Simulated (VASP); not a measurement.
# WSe2 in VASP: single point with PBEsol+D4

Aim: the single point of WSe2 with PBEsol+D4.

Program: VASP 6.6.1. These are calculated values, not measurements. Logs are shortened: lines on timing, memory, paths and dates and some standing lists are left out, and cuts for length are marked.

### 1 The cell of the first run

The cell holds a slab with vacuum, 3 atoms: a = 3.250 Å, b = 3.250 Å, c = 21.560 Å, α = 90.00°, β = 90.00°, γ = 120.00°.

### 2 Single point, PBEsol+D4

File INCAR:

```
PREC = Accurate ; ENCUT = 400
EDIFF = 1E-6 ; ISMEAR = 0
SIGMA = 0.04 ; LREAL = F
LASPH = T ; NELM = 120
ALGO = Normal ; ISIF = 2
LWAVE = F ; LCHARG = F
LDIPOL = T ; IDIPOL = 3
DIPOL = 0.5 0.5 0.425 ; GGA = PS
IVDW = 13 ; NBANDS = 20
GGA_COMPAT = F ; NELMDL = -8
```

File KPOINTS:

```
Automatic mesh
0
Gamma
  12 12 1
```

File POSCAR:

```
WSe2
1.0
    3.2499137786      0.0000000000      0.0000000000
   -1.6249568893      2.8145078924      0.0000000000
    0.0000000000      0.0000000000     21.5600000000
Se W
2 1
Direct
    0.6666666667      0.3333333333      0.3476177722
    0.6666666667      0.3333333333      0.5032898285
    0.3333333333      0.6666666667      0.4254450672
```

Potentials or basis: VASP PAW PBE potentials, release 64 (Se, W_sv).

The run is started by

```
$ cat potpaw_PBE.64/Se/POTCAR potpaw_PBE.64/W_sv/POTCAR > POTCAR
$ mpirun -np 1 vasp_std > vasp.out
```

OUTCAR:

```text
PREC = Accurate
   ENCUT = 400
   EDIFF = 1E-6
   ISMEAR = 0
   LREAL = F
   LASPH = T
   NELM = 120
   ISIF = 2
   GGA = PS
   IVDW = 13
   NELMDL = -8

 ion  position               nearest neighbor table
   1  0.667  0.333  0.348-   3 2.52   3 2.52   3 2.52
   2  0.667  0.333  0.503-   3 2.52   3 2.52   3 2.52
   3  0.333  0.667  0.425-   1 2.52   1 2.52   1 2.52   2 2.52   2 2.52   2 2.52

  LATTYP: Found a hexagonal cell.
 ALAT       =     3.2499137786
 C/A-ratio  =     6.6340221522

  Lattice vectors:

 A1 = (   3.2499137786,   0.0000000000,   0.0000000000)
 A2 = (  -1.6249568893,   2.8145078924,   0.0000000000)
 A3 = (   0.0000000000,   0.0000000000,  21.5600000000)

Analysis of symmetry for initial positions (statically):
=====================================================================
 Subroutine PRICEL returns:
 Original cell was already a primitive cell.

 Routine SETGRP: Setting up the symmetry group for a
 hexagonal supercell.

 Subroutine GETGRP returns: Found  6 space group operations
 (whereof  6 operations were pure point group operations)
 out of a pool of 24 trial point group operations.

The static configuration has the point symmetry C_3v.

Analysis of symmetry for dynamics (positions and initial velocities):
=====================================================================
 Subroutine PRICEL returns:
 Original cell was already a primitive cell.

 Routine SETGRP: Setting up the symmetry group for a
 hexagonal supercell.

 Subroutine GETGRP returns: Found  6 space group operations
 (whereof  6 operations were pure point group operations)
 out of a pool of 24 trial point group operations.

The dynamic configuration has the point symmetry C_3v.

 Subroutine INISYM returns: Found  6 space group operations
 (whereof  6 operations are pure point group operations),
 and found     1 'primitive' translations

----------------------------------------------------------------------------------------

                                     Primitive cell

  volume of cell :     197.2073

  direct lattice vectors                    reciprocal lattice vectors
     3.249913779  0.000000000  0.000000000     0.307700471  0.177650950  0.000000000
    -1.624956889  2.814507892  0.000000000     0.000000000  0.355301899  0.000000000
     0.000000000  0.000000000 21.560000000     0.000000000  0.000000000  0.046382189

  length of vectors
     3.249913779  3.249913779 21.560000000     0.355301899  0.355301899  0.046382189

  position of ions in fractional coordinates (direct lattice)
     0.666666667  0.333333333  0.347617772
     0.666666667  0.333333333  0.503289829
     0.333333333  0.666666667  0.425445067

  ion indices of the primitive-cell ions
   primitive index   ion index
                 1           1
                 2           2
                 3           3

----------------------------------------------------------------------------------------

 KPOINTS: Automatic mesh

Automatic generation of k-mesh.
 Grid dimensions read from file:
 generate k-points for:   12   12    1

 Generating k-lattice:

  Cartesian coordinates                     Fractional coordinates (reciprocal lattice)
     0.025641706  0.014804246  0.000000000     0.083333333  0.000000000  0.000000000
     0.000000000  0.029608492  0.000000000     0.000000000  0.083333333  0.000000000
     0.000000000  0.000000000  0.046382189     0.000000000  0.000000000  1.000000000

  Length of vectors
     0.029608492  0.029608492  0.046382189

  Shift w.r.t. Gamma in fractional coordinates (k-lattice)
     0.000000000  0.000000000  0.000000000

 Subroutine IBZKPT returns following result:
 ===========================================

 Found     19 irreducible k-points:

 Following reciprocal coordinates:
            Coordinates               Weight
  0.000000  0.000000  0.000000      1.000000
  0.083333 -0.000000  0.000000      6.000000
  0.166667 -0.000000  0.000000      6.000000
  0.250000  0.000000  0.000000      6.000000
  0.333333  0.000000  0.000000      6.000000
  0.416667  0.000000  0.000000      6.000000
[... 11 lines left out ...]
  0.333333  0.250000  0.000000     12.000000
  0.333333  0.333333  0.000000      2.000000
   k-points           NKPTS =     19   k-points in BZ     NKDIM =     19   number of bands    NBANDS=     20
   number of dos      NEDOS =    301   number of ions     NIONS =      3
   total plane-waves  NPLWV =  82944
   dimension x,y,z NGX =    24 NGY =   24 NGZ =  144
   dimension x,y,z NGXF=    48 NGYF=   48 NGZF=  288
   ions per type =               2   1
   NGX,Y,Z   is equivalent  to a cutoff of  12.28, 12.28, 11.10 a.u.
   NGXF,Y,Z  is equivalent  to a cutoff of  24.55, 24.55, 22.21 a.u.
 SYSTEM =  unknown system
   PREC   = accura    normal or accurate (medium, high low for compatibility)
   ISTART =      0    job   : 0-new  1-cont  2-samecut
   ICHARG =      2    charge: 1-file 2-atom 10-const
   ISPIN  =      1    spin polarized calculation?
   LNONCOLLINEAR =      F non collinear calculations
   LSORBIT =      F    spin-orbit coupling
   LASPH  =      T    aspherical Exc in radial PAW
   ENCUT  =  400.0 eV  29.40 Ry    5.42 a.u.   5.30  5.30 35.16*2*pi/ulx,y,z
   NELM   =    120;   NELMIN=  2; NELMDL= -8     # of ELM steps
   EDIFF  = 0.1E-05   stopping-criterion for ELM
   LREAL  =      F    real-space projection
   EDIFFG = 0.1E-04   stopping-criterion for IOM
   NSW    =      0    number of steps for IOM
   IBRION =     -1    ionic relax: 0-MD 1-quasi-New 2-CG
   NFREE  =      0    steps in history (QN), initial steepest desc. (CG)
   ISIF   =      2    stress and relaxation
   ISYM   =      2    0-nonsym 1-usesym 2-fastsym
   POTIM  = 0.5000    time-step for ionic-motion
   TEBEG  =    0.0;   TEEND  =   0.0 temperature during run
   PSTRESS=    0.0 pullay stress
   NELECT =      26.0000    total number of electrons
   NUPDOWN=      -1.0000    fix difference up-down
   EMIN   =  10.00;   EMAX   =-10.00  energy-range for DOS
   EFERMI =   0.00;   METHOD = LEGACY
   ISMEAR =     0;   SIGMA  =   0.04  broadening in eV -4-tet -1-fermi 0-gaus
   EFERMI_NEDOS =   21; number of points for ismear=-14 and -15
   IALGO  =     38    algorithm
   IMIX   =      4    mixing-type and parameters
     AMIX     =   0.40;   BMIX     =  1.00
     AMIX_MAG =   1.60;   BMIX_MAG =  1.00
  volume/ion in A,a.u.               =      65.74       443.61
  Fermi-wavevector in a.u.,A,eV,Ry     =   0.833217  1.574552  9.445858  0.694251
  Thomas-Fermi vector in A             =   1.946404
   LORBIT       =      0    0 simple, 1 ext, 2 COOP (PROOUT), +10 PAW based schemes
   GGA     = PS    functional components
   LHFCALC =     F    Hartree Fock is set to
   AEXX    =    0.0000 exact exchange contribution
   IVDW    =    13    specifies the selected vdW correction
   LEPSILON=     F    determine dielectric tensor
   LRPA    =     F    only Hartree local field effects (RPA)
 non-spin polarized calculation
 Gauss-broadening in eV      SIGMA  =   0.04
  energy-cutoff  :      400.00
  volume of cell :      197.21
 maximum number of plane-waves:      3619
 NGX is ok and might be reduce to    24
   NGX = 11   NGY = 11   NGZ = 71

 dipolmoment           0.000000      0.000000      0.000006 electrons x Angstroem

 number of electron      26.0000004 magnetization

 dipolmoment           0.000000      0.000000     -0.000021 electrons x Angstroem

 Free energy of the ion-electron system (eV)
  ---------------------------------------------------
  ext. energy  EPLUGINS =         0.00000000
  ---------------------------------------------------
  free energy    TOTEN  =       -23.22929649 eV

  energy without entropy =      -23.22929649  energy(sigma->0) =      -23.22929649

 E-fermi :  -1.5451     XC(G=0):  -3.7984

 val. band max:       -1.7456139940   @ k =   0.3333   0.3333   0.0000
 cond. band min:      -0.0834387304   @ k =   0.1667   0.1667   0.0000
 fundamental gap:      1.6621752636
 Fermi energy:        -1.5450865207

 k-point     1 :       0.0000    0.0000    0.0000
  band No.  band energies     occupation
      1     -75.6655      2.00000
      2     -39.9467      2.00000
      3     -39.7748      2.00000
      4     -39.7748      2.00000
      5     -16.7149      2.00000
      6     -15.4145      2.00000
[... 12 lines left out ...]
     19       3.0958      0.00000
     20       3.4484      0.00000

 k-point     2 :       0.0833   -0.0000    0.0000
  band No.  band energies     occupation
      1     -75.6647      2.00000
      2     -39.9432      2.00000
      3     -39.7931      2.00000
      4     -39.7790      2.00000
      5     -16.6038      2.00000
      6     -15.3581      2.00000
[... 12 lines left out ...]
     19       3.2388      0.00000
     20       3.6914      0.00000

 k-point     3 :       0.1667   -0.0000    0.0000
  band No.  band energies     occupation
      1     -75.6624      2.00000
      2     -39.9336      2.00000
      3     -39.8427      2.00000
      4     -39.7907      2.00000
      5     -16.2847      2.00000
      6     -15.1967      2.00000
[... 12 lines left out ...]
     19       3.6415      0.00000
     20       4.1456      0.00000

 k-point     4 :       0.2500    0.0000    0.0000
  band No.  band energies     occupation
      1     -75.6592      2.00000
      2     -39.9205      2.00000
      3     -39.9097      2.00000
      4     -39.8065      2.00000
      5     -15.8026      2.00000
      6     -14.9552      2.00000
[... 314 lines left out ...]
 k-point    18 :       0.3333    0.2500    0.0000
  band No.  band energies     occupation
      1     -75.6518      2.00000
      2     -39.9955      2.00000
      3     -39.9152      2.00000
      4     -39.8894      2.00000
      5     -14.3300      2.00000
      6     -14.2255      2.00000
[... 12 lines left out ...]
     19       5.4616      0.00000
     20       6.7383      0.00000

 k-point    19 :       0.3333    0.3333    0.0000
  band No.  band energies     occupation
      1     -75.6514      2.00000
      2     -39.9745      2.00000
      3     -39.9474      2.00000
      4     -39.8876      2.00000
      5     -14.2317      2.00000
      6     -14.1726      2.00000
[... 12 lines left out ...]
     19       4.8492      0.00000
     20       6.9736      0.00000

------------------------ aborting loop because EDIFF is reached ----------------------------------------

 vacuum level on the upper side and lower side of the slab       (xc-potential included)        -0.184        -0.183

  DFT-D4 for vdW energy calculation

  Edisp (eV):   -0.58405

  FORCE on cell =-STRESS in cart. coord.  units (eV):
  Direction    XX          YY          ZZ          XY          YZ          ZX
  --------------------------------------------------------------------------------------
  -------------------------------------------------------------------------------------
  Total       0.12515     0.12515     0.17342     0.00000     0.00000    -0.00000
  in kB       1.01677     1.01677     1.40894     0.00000     0.00000    -0.00000
  external pressure =        1.15 kB  Pullay stress =        0.00 kB

 VOLUME and BASIS-vectors are now :
 -----------------------------------------------------------------------------
  energy-cutoff  :      400.00
  volume of cell :      197.21
      direct lattice vectors                 reciprocal lattice vectors
     3.249913779  0.000000000  0.000000000     0.307700471  0.177650950  0.000000000
    -1.624956889  2.814507892  0.000000000     0.000000000  0.355301899  0.000000000
     0.000000000  0.000000000 21.560000000     0.000000000  0.000000000  0.046382189

 POSITION                                       TOTAL-FORCE (eV/Angst)
 -----------------------------------------------------------------------------------
      1.62496      0.93817      7.49464        -0.000000     -0.000000     -0.061670
      1.62496      0.93817     10.85093        -0.000000      0.000000      0.056031
     -0.00000      1.87634      9.17260         0.000000     -0.000000      0.005639
 -----------------------------------------------------------------------------------
    total drift:                                0.000000     -0.000000     -0.000044

  FREE ENERGIE OF THE ION-ELECTRON SYSTEM (eV)
  ---------------------------------------------------
  free  energy   TOTEN  =       -23.8133436145 eV

  energy  without entropy=      -23.8133436145  energy(sigma->0) =      -23.81334361

 vacuum level on the upper side and lower side of the slab         3.198         3.198
```

Run time: 81 s. Hardware: 1 thread of Intel Xeon 8481C, shared host; peak memory 0.28 GiB.

What came out:

```yaml
Free_energy: -23.8133 eV
Largest_force: 0.062 eV/Å
Band_gap_on_the_k_mesh: 1.66 eV (least direct gap 1.77 eV)
Dispersion_energy_per_atom: -0.195 eV
```

Forces on the atoms (eV/Å):
```
Se   0.000  0.000 -0.062
Se   0.000  0.000  0.056
W    0.000  0.000  0.006
```

Levels at points of the mesh, in eV from the valence-band top:
```csv
k point,band 9,band 10,band 11,band 12,band 13,band 14,band 15,band 16,band 17,band 18
"(0.00, 0.00, 0.00)",-2.31,-2.31,-1.13,-1.13,-0.48,3.12,3.12,3.31,3.31,4.42
"(0.50, 0.00, 0.00)",-4.28,-2.99,-2.24,-1.04,-0.79,2.61,2.90,3.78,4.52,4.57
```

Caveat: the PAW data sets were made with another functional, which shifts forces and pressure a little; spin-orbit coupling is left out, which moves the levels of the heavy elements.
